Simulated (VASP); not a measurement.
# LiF (Fm-3m) in VASP: single point with PBE0

Aim: the single point of LiF with PBE0.

Everything below comes from runs of VASP 6.6.1. Logs are shortened: lines on timing, memory, paths and dates and some standing lists are left out, and cuts for length are marked.

## 1. The cell of the first run

It takes space group Fm-3m (No. 225, cubic). The conventional cell has a = 4.026 Å, b = 4.026 Å, c = 4.026 Å, α = 90.00°, β = 90.00°, γ = 90.00°. Within 2.7 Å of Li (site symmetry m-3m) lie 6 F at 2.01 Å. F (site symmetry m-3m) has 6 Li at 2.01 Å within 2.7 Å.

## 2. Single point, PBE0

Input file POSCAR:

```
LiF
1.0
    0.0000000000      2.0130000000      2.0130000000
    2.0130000000      0.0000000000      2.0130000000
    2.0130000000      2.0130000000      0.0000000000
Li F
1 1
Direct
    0.0000000000      0.0000000000      0.0000000000
    0.5000000000      0.5000000000      0.5000000000
```

Input file INCAR.step1:

```
PREC = Accurate
ENCUT = 650
EDIFF = 1E-5
ISMEAR = 0
SIGMA = 0.01
LREAL = False
LASPH = True
NELM = 120
ALGO = Normal
ISIF = 2
LWAVE = True
LCHARG = False
GGA = PE
NBANDS = 12
GGA_COMPAT = False
```

Input file INCAR.step2:

```
PREC = Accurate
ENCUT = 650
EDIFF = 1E-6
ISMEAR = 0
SIGMA = 0.01
LREAL = False
LASPH = True
NELM = 120
ALGO = Normal
ISIF = 2
LWAVE = False
LCHARG = False
GGA = PE
LHFCALC = True
AEXX = 0.25
PRECFOCK = Normal
ISTART = 1
NBANDS = 12
GGA_COMPAT = False
```

Input file KPOINTS:

```
Automatic mesh
0
Gamma
  3 3 3
```

Potentials or basis: VASP PAW PBE potentials, release 64 (Li_sv, F).

Launch:

```
> cat potpaw_PBE.64/Li_sv/POTCAR potpaw_PBE.64/F/POTCAR > POTCAR
> cp INCAR.step1 INCAR
> mpirun -np 1 vasp_std > vasp.out
> cp INCAR.step2 INCAR
> mpirun -np 1 vasp_std > vasp.out
```

OUTCAR:

```text
PREC = Accurate
   ENCUT = 650
   EDIFF = 1E-6
   ISMEAR = 0
   LREAL = False
   LASPH = True
   NELM = 120
   ISIF = 2
   GGA = PE
   LHFCALC = True
   AEXX = 0.25
   PRECFOCK = Normal
   ISTART = 1

 ion  position               nearest neighbor table
   1  0.000  0.000  0.000-   2 2.01   2 2.01   2 2.01   2 2.01   2 2.01   2 2.01
   2  0.500  0.500  0.500-   1 2.01   1 2.01   1 2.01   1 2.01   1 2.01   1 2.01

  LATTYP: Found a face centered cubic cell.
 ALAT       =     4.0260000000

  Lattice vectors:

 A1 = (   0.0000000000,   2.0130000000,   2.0130000000)
 A2 = (   2.0130000000,   0.0000000000,   2.0130000000)
 A3 = (   2.0130000000,   2.0130000000,   0.0000000000)

Analysis of symmetry for initial positions (statically):
=====================================================================
 Subroutine PRICEL returns:
 Original cell was already a primitive cell.

 Routine SETGRP: Setting up the symmetry group for a
 face centered cubic supercell.

 Subroutine GETGRP returns: Found 48 space group operations
 (whereof 48 operations were pure point group operations)
 out of a pool of 48 trial point group operations.

The static configuration has the point symmetry O_h .

Analysis of symmetry for dynamics (positions and initial velocities):
=====================================================================
 Subroutine PRICEL returns:
 Original cell was already a primitive cell.

 Routine SETGRP: Setting up the symmetry group for a
 face centered cubic supercell.

 Subroutine GETGRP returns: Found 48 space group operations
 (whereof 48 operations were pure point group operations)
 out of a pool of 48 trial point group operations.

The dynamic configuration has the point symmetry O_h .

 Subroutine INISYM returns: Found 48 space group operations
 (whereof 48 operations are pure point group operations),
 and found     1 'primitive' translations

----------------------------------------------------------------------------------------

                                     Primitive cell

  volume of cell :      16.3140

  direct lattice vectors                    reciprocal lattice vectors
     0.000000000  2.013000000  2.013000000    -0.248385494  0.248385494  0.248385494
     2.013000000  0.000000000  2.013000000     0.248385494 -0.248385494  0.248385494
     2.013000000  2.013000000  0.000000000     0.248385494  0.248385494 -0.248385494

  length of vectors
     2.846811901  2.846811901  2.846811901     0.430216296  0.430216296  0.430216296

  position of ions in fractional coordinates (direct lattice)
     0.000000000  0.000000000  0.000000000
     0.500000000  0.500000000  0.500000000

  ion indices of the primitive-cell ions
   primitive index   ion index
                 1           1
                 2           2

----------------------------------------------------------------------------------------

 KPOINTS: Automatic mesh

Automatic generation of k-mesh.
 Grid dimensions read from file:
 generate k-points for:    3    3    3

 Generating k-lattice:

  Cartesian coordinates                     Fractional coordinates (reciprocal lattice)
    -0.082795165  0.082795165  0.082795165     0.333333333  0.000000000  0.000000000
     0.082795165 -0.082795165  0.082795165     0.000000000  0.333333333  0.000000000
     0.082795165  0.082795165 -0.082795165     0.000000000  0.000000000  0.333333333

  Length of vectors
     0.143405432  0.143405432  0.143405432

  Shift w.r.t. Gamma in fractional coordinates (k-lattice)
     0.000000000  0.000000000  0.000000000

 Subroutine IBZKPT returns following result:
 ===========================================

 Found      4 irreducible k-points:

 Following reciprocal coordinates:
            Coordinates               Weight
  0.000000  0.000000  0.000000      1.000000
  0.333333  0.000000  0.000000      8.000000
  0.333333  0.333333  0.000000      6.000000
 -0.333333  0.333333  0.000000     12.000000
   k-points           NKPTS =      4   k-points in BZ     NKDIM =     27   number of bands    NBANDS=     12
   number of dos      NEDOS =    301   number of ions     NIONS =      2
   total plane-waves  NPLWV =  13824
   dimension x,y,z NGX =    24 NGY =   24 NGZ =   24
   dimension x,y,z NGXF=    48 NGYF=   48 NGZF=   48
   ions per type =               1   1
   NGX,Y,Z   is equivalent  to a cutoff of  14.02, 14.02, 14.02 a.u.
   NGXF,Y,Z  is equivalent  to a cutoff of  28.03, 28.03, 28.03 a.u.
 SYSTEM =  unknown system
   PREC   = accura    normal or accurate (medium, high low for compatibility)
   ISTART =      1    job   : 0-new  1-cont  2-samecut
   ICHARG =      0    charge: 1-file 2-atom 10-const
   ISPIN  =      1    spin polarized calculation?
   LNONCOLLINEAR =      F non collinear calculations
   LSORBIT =      F    spin-orbit coupling
   LASPH  =      T    aspherical Exc in radial PAW
   ENCUT  =  650.0 eV  47.77 Ry    6.91 a.u.   5.92  5.92  5.92*2*pi/ulx,y,z
   NELM   =    120;   NELMIN=  2; NELMDL=  0     # of ELM steps
   EDIFF  = 0.1E-05   stopping-criterion for ELM
   LREAL  =      F    real-space projection
   EDIFFG = 0.1E-04   stopping-criterion for IOM
   NSW    =      0    number of steps for IOM
   IBRION =     -1    ionic relax: 0-MD 1-quasi-New 2-CG
   NFREE  =      0    steps in history (QN), initial steepest desc. (CG)
   ISIF   =      2    stress and relaxation
   ISYM   =      3    0-nonsym 1-usesym 2-fastsym
   POTIM  = 0.5000    time-step for ionic-motion
   TEBEG  =    0.0;   TEEND  =   0.0 temperature during run
   PSTRESS=    0.0 pullay stress
   NELECT =      10.0000    total number of electrons
   NUPDOWN=      -1.0000    fix difference up-down
   EMIN   =  10.00;   EMAX   =-10.00  energy-range for DOS
   EFERMI =   0.00;   METHOD = LEGACY
   ISMEAR =     0;   SIGMA  =   0.01  broadening in eV -4-tet -1-fermi 0-gaus
   EFERMI_NEDOS =   21; number of points for ismear=-14 and -15
   IALGO  =     38    algorithm
   IMIX   =      1    mixing-type and parameters
     AMIX     =   0.40;   BMIX     =  1.00
     AMIX_MAG =   1.60;   BMIX_MAG =  1.00
  volume/ion in A,a.u.               =       8.16        55.05
  Fermi-wavevector in a.u.,A,eV,Ry     =   1.390660  2.627967 26.312798  1.933936
  Thomas-Fermi vector in A             =   2.514574
   LORBIT       =      0    0 simple, 1 ext, 2 COOP (PROOUT), +10 PAW based schemes
   GGA     = PE    functional components
   LHFCALC =     T    Hartree Fock is set to
   PRECFOCK=normal    Normal, Fast or Accurate (Low or Medium for compatibility)
   ENCUT4O =  -1.0   cutoff for four orbital integrals eV
   NKREDX  =     1    reduce k-point grid by
   NKREDY  =     1    reduce k-point grid by
   NKREDZ  =     1    reduce k-point grid by
   AEXX    =    0.2500 exact exchange contribution
   HFSCREEN=    0.0000 screening length (either q_TF or 0.3 A-1)
   HFSCREENC=   0.0000 screening length for correlation (either q_TF or 0.3 A-1)
   ENCUTFOCK=  -1.0 apply spherical cutoff to Coloumb kernel
   IVDW    =     0    specifies the selected vdW correction
   LEPSILON=     F    determine dielectric tensor
   LRPA    =     F    only Hartree local field effects (RPA)
 non-spin polarized calculation
 Gauss-broadening in eV      SIGMA  =   0.01
  energy-cutoff  :      650.00
  volume of cell :       16.31
 maximum number of plane-waves:       624
  NGX = 18; NGY = 18; NGZ = 18

 number of electron       9.9999992 magnetization

 Free energy of the ion-electron system (eV)
  ---------------------------------------------------
  ext. energy  EPLUGINS =         0.00000000
  ---------------------------------------------------
  free energy    TOTEN  =       -11.95207268 eV

  energy without entropy =      -11.95207268  energy(sigma->0) =      -11.95207268

 E-fermi :  -3.0015     XC(G=0):  -7.7983

 val. band max:       -3.1662382421   @ k =   0.0000   0.0000   0.0000
 cond. band min:       9.0462028125   @ k =   0.0000   0.0000   0.0000
 fundamental gap:     12.2124410545
 Fermi energy:        -3.0014866314

 k-point     1 :       0.0000    0.0000    0.0000
  band No.  band energies     occupation
      1     -46.1273      2.00000
      2     -24.7252      2.00000
      3      -3.1662      2.00000
      4      -3.1662      2.00000
      5      -3.1662      2.00000
      6       9.0462      0.00000
      7      24.2852      0.00000
      8      24.2852      0.00000
      9      24.2852      0.00000
     10      24.4900      0.00000
     11      24.4900      0.00000
     12      24.4900      0.00000

 k-point     2 :       0.3333    0.0000    0.0000
  band No.  band energies     occupation
      1     -46.0823      2.00000
      2     -24.3868      2.00000
      3      -5.2343      2.00000
      4      -3.3540      2.00000
      5      -3.3540      2.00000
      6      10.6880      0.00000
      7      17.2903      0.00000
      8      19.8339      0.00000
      9      19.8339      0.00000
     10      28.5200      0.00000
     11      29.3406      0.00000
     12      29.3406      0.00000

 k-point     3 :       0.3333    0.3333    0.0000
  band No.  band energies     occupation
      1     -46.0693      2.00000
      2     -24.2097      2.00000
      3      -5.4514      2.00000
      4      -3.9630      2.00000
      5      -3.9630      2.00000
      6      12.9670      0.00000
      7      17.4385      0.00000
      8      18.8519      0.00000
      9      20.6629      0.00000
     10      20.6629      0.00000
     11      34.9057      0.00000
     12      35.7701      0.00000

 k-point     4 :      -0.3333    0.3333    0.0000
  band No.  band energies     occupation
      1     -46.0542      2.00000
      2     -24.0820      2.00000
      3      -5.3991      2.00000
      4      -5.0438      2.00000
      5      -3.7668      2.00000
      6      13.6928      0.00000
      7      15.2239      0.00000
      8      19.1687      0.00000
      9      19.6902      0.00000
     10      25.5625      0.00000
     11      32.4439      0.00000
     12      32.7774      0.00000

------------------------ aborting loop because EDIFF is reached ----------------------------------------

  FORCE on cell =-STRESS in cart. coord.  units (eV):
  Direction    XX          YY          ZZ          XY          YZ          ZX
  --------------------------------------------------------------------------------------
  -------------------------------------------------------------------------------------
  Total       -0.1868786     -0.1868786     -0.1868786      0.0000000      0.0000000     -0.0000000
  in kB      -18.3530712    -18.3530712    -18.3530712      0.0000000      0.0000000     -0.0000000
  external PRESSURE =     -18.3530712 kB  Pullay stress =       0.0000000 kB

 VOLUME and BASIS-vectors are now :
 -----------------------------------------------------------------------------
  energy-cutoff  :      650.00
  volume of cell :       16.31
      direct lattice vectors                 reciprocal lattice vectors
     0.000000000  2.013000000  2.013000000    -0.248385494  0.248385494  0.248385494
     2.013000000  0.000000000  2.013000000     0.248385494 -0.248385494  0.248385494
     2.013000000  2.013000000  0.000000000     0.248385494  0.248385494 -0.248385494

 POSITION                                       TOTAL-FORCE (eV/Angst)
 -----------------------------------------------------------------------------------
      0.00000      0.00000      0.00000         0.000000      0.000000      0.000000
      2.01300      2.01300      2.01300        -0.000000     -0.000000     -0.000000
 -----------------------------------------------------------------------------------
    total drift:                                0.000000     -0.000000     -0.000000

  FREE ENERGIE OF THE ION-ELECTRON SYSTEM (eV)
  ---------------------------------------------------
  free  energy   TOTEN  =       -11.9520726794 eV

  energy  without entropy=      -11.9520726794  energy(sigma->0) =      -11.95207268
```

Wall time 21 s (1 thread of Intel Xeon 8481C, shared host); peak memory 0.13 GiB.

Results:

```
Free energy            : -11.9521 eV
Pressure               : -1.8 GPa
Band gap on the k mesh : 12.21 eV
```

Caveat: the k points lie up to 0.90 Å⁻¹ apart; the PAW data sets were made with another functional, which shifts forces and pressure a little.
